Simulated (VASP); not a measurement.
La2O3, 5 atoms in the cell. The structure is hexagonal, space group P-62m (No. 189). Conventional cell: a = 6.267 Å, b = 6.267 Å, c = 3.300 Å, α = 90.00°, β = 90.00°, γ = 120.00°. La (site symmetry -6) has 6 O at 2.45 Å and 2 La at 3.30 Å within 3.3 Å. Within 3.3 Å of O (site symmetry m2m) lie 4 La at 2.45 Å and 6 O at 3.13 to 3.30 Å. 

```yaml
Program: VASP 6.6.1
Task: single point
Functional: LDA
Potentials_or_basis: VASP PAW LDA potentials, release 64 (La, O)
Cutoff: 600 eV
k_mesh: 4 × 4 × 7
Occupations: gaussian, width 0.01 eV
Spin: no spin polarisation
Dipole_correction: no
Further_INCAR_settings: ALGO = Normal; EDIFF = 1e-06; NBANDS = 28
```

Potentials or basis: VASP PAW LDA potentials, release 64 (La, O).

Launch:

```bash
$ cat potpaw_LDA.64/La/POTCAR potpaw_LDA.64/O/POTCAR > POTCAR
$ mpirun -np 1 vasp_std > vasp.out
```

Hardware: 1 thread of Intel(R) Xeon(R) Processor (Emerald Rapids), on a shared host.

How long does it take, and how much memory?

It took 100 s on 1 thread of Intel(R) Xeon(R) Processor (Emerald Rapids) (shared host), peak memory 0.24 GiB. Counts: scf iterations 16, k points 16.
